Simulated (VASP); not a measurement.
# MnSb (P6_3/mmc) in VASP: notebook

Runs on MnSb. Level: PBE. Tasks: single point, relaxation of shape and atoms at fixed volume, relaxation of cell and atoms.

All numbers are computed with VASP 6.6.1; they aren't measurements. Logs are shortened: lines on timing, memory, paths and dates and some standing lists are left out, and cuts for length are marked.

## Step 1: The cell of the first run

Symmetry: P6_3/mmc, No. 194, hexagonal system. Conventional cell: a = 4.090 Å, b = 4.090 Å, c = 4.775 Å, α = 90.00°, β = 90.00°, γ = 120.00°. Mn (site symmetry -3m) has 2 Mn at 2.39 Å and 6 Sb at 2.65 Å within 3.2 Å. Sb (site symmetry -6m2) has 6 Mn at 2.65 Å and 6 Sb at 3.36 Å within 3.5 Å.

## Step 2: Single point, PBE (17.29 Å³/atom)

INCAR

```
SYSTEM = MnSb
ALGO     = Normal         ! electronic algorithm
EDIFF    = 1E-7           ! SCF threshold, eV
ENCUT    = 520            ! plane-wave cutoff, eV
GGA      = PE             ! functional
ISIF     = 2              ! what is computed and relaxed
ISMEAR   = 0              ! smearing method
LASPH    = .True.         ! aspherical terms in the spheres
LCHARG   = .True.         ! write CHGCAR
LELF     = .True.         ! ELF
LREAL    = .False.        ! projectors in reciprocal space
LVHAR    = .True.       
LWAVE    = .False.        ! write WAVECAR
NBANDS   = 26             ! bands
NELM     = 80             ! most SCF steps
PREC     = Accurate       ! precision mode
SIGMA    = 0.05           ! smearing width, eV
```

KPOINTS

```
k-points
0
Gamma
  12 12 8
  0 0 0
```

POSCAR

```
MnSb
1.0
    4.0896826243      0.0000000000      0.0000000000
   -2.0448413122      3.5417690461      0.0000000000
    0.0000000000      0.0000000000      4.7750232261
Mn Sb
2 2
Direct
    0.0000000000      0.0000000000      0.0000000000
    0.0000000000      0.0000000000      0.5000000000
    0.3333333333      0.6666666667      0.2500000000
    0.6666666667      0.3333333333      0.7500000000
```

Potentials or basis: VASP PAW PBE potentials, release 64 (Mn_pv, Sb).

Started as:

```sh
$ cat potpaw_PBE.64/Mn_pv/POTCAR potpaw_PBE.64/Sb/POTCAR > POTCAR
$ mpirun -np 1 vasp_std > vasp.out
```

OUTCAR:

```text
SYSTEM = MnSb
   EDIFF = 1E-7
   ENCUT = 520
   GGA = PE
   ISIF = 2
   ISMEAR = 0
   LASPH = .True.
   LREAL = .False.
   NELM = 80
   PREC = Accurate

 ion  position               nearest neighbor table
   1  0.000  0.000  0.000-   2 2.39   2 2.39   4 2.65   3 2.65   4 2.65   3 2.65   4 2.65   3 2.65

   2  0.000  0.000  0.500-   1 2.39   1 2.39   4 2.65   3 2.65   4 2.65   3 2.65   4 2.65   3 2.65

   3  0.333  0.667  0.250-   1 2.65   2 2.65   1 2.65   2 2.65   1 2.65   2 2.65   4 3.36   4 3.36
                             4 3.36   4 3.36   4 3.36   4 3.36
   4  0.667  0.333  0.750-   1 2.65   2 2.65   1 2.65   2 2.65   1 2.65   2 2.65   3 3.36   3 3.36
                             3 3.36   3 3.36   3 3.36   3 3.36

  LATTYP: Found a hexagonal cell.
 ALAT       =     4.0896826243
 C/A-ratio  =     1.1675779430

  Lattice vectors:

 A1 = (   4.0896826243,   0.0000000000,   0.0000000000)
 A2 = (  -2.0448413122,   3.5417690461,   0.0000000000)
 A3 = (   0.0000000000,   0.0000000000,   4.7750232261)

Analysis of symmetry for initial positions (statically):
=====================================================================
 Subroutine PRICEL returns:
 Original cell was already a primitive cell.

 Routine SETGRP: Setting up the symmetry group for a
 hexagonal supercell.

 Subroutine GETGRP returns: Found 24 space group operations
 (whereof 12 operations were pure point group operations)
 out of a pool of 24 trial point group operations.

The static configuration has the point symmetry D_3d.
 The point group associated with its full space group is D_6h.

Analysis of symmetry for dynamics (positions and initial velocities):
=====================================================================
 Subroutine PRICEL returns:
 Original cell was already a primitive cell.

 Routine SETGRP: Setting up the symmetry group for a
 hexagonal supercell.

 Subroutine GETGRP returns: Found 24 space group operations
 (whereof 12 operations were pure point group operations)
 out of a pool of 24 trial point group operations.

The dynamic configuration has the point symmetry D_3d.
 The point group associated with its full space group is D_6h.

 Subroutine INISYM returns: Found 24 space group operations
 (whereof 12 operations are pure point group operations),
 and found     1 'primitive' translations

----------------------------------------------------------------------------------------

                                     Primitive cell

  volume of cell :      69.1648

  direct lattice vectors                    reciprocal lattice vectors
     4.089682624  0.000000000  0.000000000     0.244517752  0.141172390  0.000000000
    -2.044841312  3.541769046  0.000000000     0.000000000  0.282344779  0.000000000
     0.000000000  0.000000000  4.775023226     0.000000000  0.000000000  0.209423065

  length of vectors
     4.089682624  4.089682624  4.775023226     0.282344779  0.282344779  0.209423065

  position of ions in fractional coordinates (direct lattice)
     0.000000000  0.000000000  0.000000000
     0.000000000  0.000000000  0.500000000
     0.333333333  0.666666667  0.250000000
     0.666666667  0.333333333  0.750000000

  ion indices of the primitive-cell ions
   primitive index   ion index
                 1           1
                 2           2
                 3           3
                 4           4

----------------------------------------------------------------------------------------

 KPOINTS: k-points

Automatic generation of k-mesh.
 Grid dimensions read from file:
 generate k-points for:   12   12    8

 Generating k-lattice:

  Cartesian coordinates                     Fractional coordinates (reciprocal lattice)
     0.020376479  0.011764366  0.000000000     0.083333333  0.000000000  0.000000000
     0.000000000  0.023528732  0.000000000     0.000000000  0.083333333  0.000000000
     0.000000000  0.000000000  0.026177883     0.000000000  0.000000000  0.125000000

  Length of vectors
     0.023528732  0.023528732  0.026177883

  Shift w.r.t. Gamma in fractional coordinates (k-lattice)
     0.000000000  0.000000000  0.000000000

 Subroutine IBZKPT returns following result:
 ===========================================

 Found     95 irreducible k-points:

 Following reciprocal coordinates:
            Coordinates               Weight
  0.000000  0.000000  0.000000      1.000000
  0.083333  0.000000  0.000000      6.000000
  0.166667  0.000000  0.000000      6.000000
  0.250000  0.000000  0.000000      6.000000
  0.333333  0.000000  0.000000      6.000000
  0.416667  0.000000  0.000000      6.000000
[... 16 lines left out ...]
  0.250000  0.000000  0.125000     12.000000
  0.333333  0.000000  0.125000     12.000000
 [... further k-points ...]
   k-points           NKPTS =     95   k-points in BZ     NKDIM =     95   number of bands    NBANDS=     26
   number of dos      NEDOS =    301   number of ions     NIONS =      4
   total plane-waves  NPLWV =  32400
   dimension x,y,z NGX =    30 NGY =   30 NGZ =   36
   dimension x,y,z NGXF=    60 NGYF=   60 NGZF=   72
   ions per type =               2   2
   NGX,Y,Z   is equivalent  to a cutoff of  12.20, 12.20, 12.53 a.u.
   NGXF,Y,Z  is equivalent  to a cutoff of  24.39, 24.39, 25.07 a.u.
 SYSTEM =  MnSb
   PREC   = accura    normal or accurate (medium, high low for compatibility)
   ISTART =      0    job   : 0-new  1-cont  2-samecut
   ICHARG =      2    charge: 1-file 2-atom 10-const
   ISPIN  =      1    spin polarized calculation?
   LNONCOLLINEAR =      F non collinear calculations
   LSORBIT =      F    spin-orbit coupling
   LASPH  =      T    aspherical Exc in radial PAW
   ENCUT  =  520.0 eV  38.22 Ry    6.18 a.u.   7.60  7.60  8.88*2*pi/ulx,y,z
   NELM   =     80;   NELMIN=  2; NELMDL= -5     # of ELM steps
   EDIFF  = 0.1E-06   stopping-criterion for ELM
   LREAL  =      F    real-space projection
   EDIFFG = 0.1E-05   stopping-criterion for IOM
   NSW    =      0    number of steps for IOM
   IBRION =     -1    ionic relax: 0-MD 1-quasi-New 2-CG
   NFREE  =      0    steps in history (QN), initial steepest desc. (CG)
   ISIF   =      2    stress and relaxation
   ISYM   =      2    0-nonsym 1-usesym 2-fastsym
   POTIM  = 0.5000    time-step for ionic-motion
   TEBEG  =    0.0;   TEEND  =   0.0 temperature during run
   PSTRESS=    0.0 pullay stress
   NELECT =      36.0000    total number of electrons
   NUPDOWN=      -1.0000    fix difference up-down
   EMIN   =  10.00;   EMAX   =-10.00  energy-range for DOS
   EFERMI =   0.00;   METHOD = LEGACY
   ISMEAR =     0;   SIGMA  =   0.05  broadening in eV -4-tet -1-fermi 0-gaus
   EFERMI_NEDOS =   21; number of points for ismear=-14 and -15
   IALGO  =     38    algorithm
   IMIX   =      4    mixing-type and parameters
     AMIX     =   0.40;   BMIX     =  1.00
     AMIX_MAG =   1.60;   BMIX_MAG =  1.00
  volume/ion in A,a.u.               =      17.29       116.69
  Fermi-wavevector in a.u.,A,eV,Ry     =   1.316883  2.488548 23.594966  1.734181
  Thomas-Fermi vector in A             =   2.446964
   LORBIT       =      0    0 simple, 1 ext, 2 COOP (PROOUT), +10 PAW based schemes
   GGA     = PE    functional components
   LHFCALC =     F    Hartree Fock is set to
   AEXX    =    0.0000 exact exchange contribution
   IVDW    =     0    specifies the selected vdW correction
   LEPSILON=     F    determine dielectric tensor
   LRPA    =     F    only Hartree local field effects (RPA)
 non-spin polarized calculation
 Gauss-broadening in eV      SIGMA  =   0.05
  energy-cutoff  :      520.00
  volume of cell :       69.16
 maximum number of plane-waves:      1902
   NGX = 15   NGY = 15   NGZ = 17

 number of electron      36.0000035 magnetization

 Free energy of the ion-electron system (eV)
  ---------------------------------------------------
  ext. energy  EPLUGINS =         0.00000000
  ---------------------------------------------------
  free energy    TOTEN  =       -25.62398595 eV

  energy without entropy =      -25.61700754  energy(sigma->0) =      -25.62049675

 E-fermi :   9.8784     XC(G=0): -11.7135

 val. band max:        9.8776813330   @ k =   0.2500   0.2500   0.0000
 cond. band min:       9.8804698878   @ k =   0.2500   0.2500   0.1250
 fundamental gap:      0.0027885549
 Fermi energy:         9.8783653081

 k-point     1 :       0.0000    0.0000    0.0000
  band No.  band energies     occupation
      1     -38.3157      2.00000
      2     -37.7505      2.00000
      3     -37.6702      2.00000
      4     -37.6702      2.00000
      5     -37.6042      2.00000
      6     -37.6042      2.00000
[... 18 lines left out ...]
     25      14.1551      0.00000
     26      16.2825      0.00000

 k-point     2 :       0.0833    0.0000    0.0000
  band No.  band energies     occupation
      1     -38.3156      2.00000
      2     -37.7505      2.00000
      3     -37.6705      2.00000
      4     -37.6703      2.00000
      5     -37.6044      2.00000
      6     -37.6042      2.00000
[... 18 lines left out ...]
     25      14.1107      0.00000
     26      16.2780      0.00000

 k-point     3 :       0.1667    0.0000    0.0000
  band No.  band energies     occupation
      1     -38.3154      2.00000
      2     -37.7504      2.00000
      3     -37.6713      2.00000
      4     -37.6705      2.00000
      5     -37.6048      2.00000
      6     -37.6043      2.00000
[... 18 lines left out ...]
     25      14.6379      0.00000
     26      16.0724      0.00000

 k-point     4 :       0.2500    0.0000    0.0000
  band No.  band energies     occupation
      1     -38.3152      2.00000
      2     -37.7503      2.00000
      3     -37.6724      2.00000
      4     -37.6708      2.00000
      5     -37.6054      2.00000
      6     -37.6043      2.00000
[... 18 lines left out ...]
     25      14.6651      0.00000
     26      16.6348      0.00000
[... 496 lines left out ...]
      1     -38.2944      2.00000
      2     -37.7724      2.00000
      3     -37.6688      2.00000
      4     -37.6680      2.00000
      5     -37.6074      2.00000
      6     -37.6068      2.00000
[... 18 lines left out ...]
     25      14.9684      0.00000
     26      16.1172      0.00000

 k-point    23 :       0.2500    0.0000    0.1250
  band No.  band energies     occupation
      1     -38.2942      2.00000
      2     -37.7723      2.00000
      3     -37.6699      2.00000
      4     -37.6683      2.00000
      5     -37.6080      2.00000
      6     -37.6069      2.00000
[... 18 lines left out ...]
     25      15.1330      0.00000
     26      16.2647      0.00000

 k-point    24 :       0.3333    0.0000    0.1250
  band No.  band energies     occupation
      1     -38.2940      2.00000
      2     -37.7722      2.00000
      3     -37.6710      2.00000
      4     -37.6686      2.00000
      5     -37.6086      2.00000
      6     -37.6069      2.00000
[... 18 lines left out ...]
     25      14.8875      0.00000
     26      15.9626      0.00000

 [... further k-points ...]

------------------------ aborting loop because EDIFF is reached ----------------------------------------

  FORCE on cell =-STRESS in cart. coord.  units (eV):
  Direction    XX          YY          ZZ          XY          YZ          ZX
  --------------------------------------------------------------------------------------
  -------------------------------------------------------------------------------------
  Total        1.1205980      1.1205980      1.2898615     -0.0000000     -0.0000000      0.0000000
  in kB       25.9582320     25.9582320     29.8791552     -0.0000000     -0.0000000      0.0000000
  external PRESSURE =      27.2652064 kB  Pullay stress =       0.0000000 kB

 VOLUME and BASIS-vectors are now :
 -----------------------------------------------------------------------------
  energy-cutoff  :      520.00
  volume of cell :       69.16
      direct lattice vectors                 reciprocal lattice vectors
     4.089682624  0.000000000  0.000000000     0.244517752  0.141172390  0.000000000
    -2.044841312  3.541769046  0.000000000     0.000000000  0.282344779  0.000000000
     0.000000000  0.000000000  4.775023226     0.000000000  0.000000000  0.209423065

 POSITION                                       TOTAL-FORCE (eV/Angst)
 -----------------------------------------------------------------------------------
      0.00000      0.00000      0.00000         0.000000      0.000000      0.000000
      0.00000      0.00000      2.38751         0.000000      0.000000      0.000000
     -0.00000      2.36118      1.19376        -0.000000      0.000000      0.000000
      2.04484      1.18059      3.58127         0.000000     -0.000000     -0.000000
 -----------------------------------------------------------------------------------
    total drift:                                0.000000     -0.000000      0.000000

  FREE ENERGIE OF THE ION-ELECTRON SYSTEM (eV)
  ---------------------------------------------------
  free  energy   TOTEN  =       -25.6239859527 eV

  energy  without entropy=      -25.6170075437  energy(sigma->0) =      -25.62049675
```

Wall time 97 s (1 thread of AMD EPYC 9R45 (Zen 5), shared host); peak memory 0.25 GiB.

What came out:

```
Free energy            : -25.6240 eV
Pressure               : 2.7 GPa
Band gap on the k mesh : zero (bands 18 and 19 overlap by 1.00 eV)
```

Caveat: spin-orbit coupling is left out, which moves the levels of the heavy elements; the run has no spin polarisation. Spin polarisation is off, so any magnetic state and its effect on volume and gap are missing.

(Part 1 of 2 ends here.)
